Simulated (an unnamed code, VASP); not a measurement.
One calculation of SrH2O2, two programs

```
Sr H O
1.0
     3.99687    0.00000    0.00000
     0.00000    6.07788    0.00000
     0.00000    0.00000   10.07212
Sr H O
4 8 8
Direct
  0.50000 0.34652 0.34122
  0.50000 0.65348 0.84122
  0.00000 0.16017 0.66047
  0.00000 0.83983 0.16047
  0.50000 0.42606 0.09104
  0.50000 0.57394 0.59104
  0.00000 0.06444 0.90809
  0.00000 0.93556 0.40809
  0.50000 0.08887 0.03869
  0.50000 0.91113 0.53869
  0.00000 0.37388 0.96660
  0.00000 0.62612 0.46660
  0.50000 0.58624 0.10458
  0.50000 0.41376 0.60458
  0.00000 0.90293 0.90071
  0.00000 0.09707 0.40071
  0.50000 0.10513 0.13536
  0.50000 0.89487 0.63536
  0.00000 0.38335 0.86943
  0.00000 0.61665 0.36943
```

Alike in both runs: task electric field gradients; functional r2SCAN; k mesh 6 × 4 × 3; occupations fermi-dirac, width 0.02 eV; no spin polarisation.

```csv
,VASP,unnamed code
version,VASP 6.6.1,unnamed code
potentials or method,"VASP PAW PBE potentials, release 64 (Sr_sv, H, O)","plane-wave PAW, scalar-relativistic"
plane-wave cutoff (eV),520,500
valence electrons in the cell,96,96
```

```tsv
	VASP	unnamed code	unnamed code less VASP
gap on the k mesh at the Fermi level (eV)	4.52	4.55	+0.030
pressure (GPa)	-2.9	-3.2	-0.32
traceless stress, the component that is largest in VASP (GPa)	0.57	0.82	+0.249
rms of the force components (eV/Å)	0.248	0.322	+0.0743
size of Vzz on the site where it differs most (V/Å²)	118.6	121.0	+2.44
```

VASP's potentials were made for PBE, not for r2SCAN. Atom by atom the forces differ by 0.076 eV/Å (rms over components). The functional is the same, so the differences come from potentials, cutoffs and numerics.

Run times:

- unnamed code: 57 s of wall time on 1 thread of an Intel Xeon Platinum 8488C (Sapphire Rapids), started by `dft run input.yaml --threads 1 --pin off --max-ram 2560MiB --backend cpu --events-out ev --progress --plain --runs-dir out`.

Each run was timed once on a host shared with other jobs, which can slow it. A run may also have computed things that aren't shown. The unnamed code was a development build. These times show the scale of the cost.
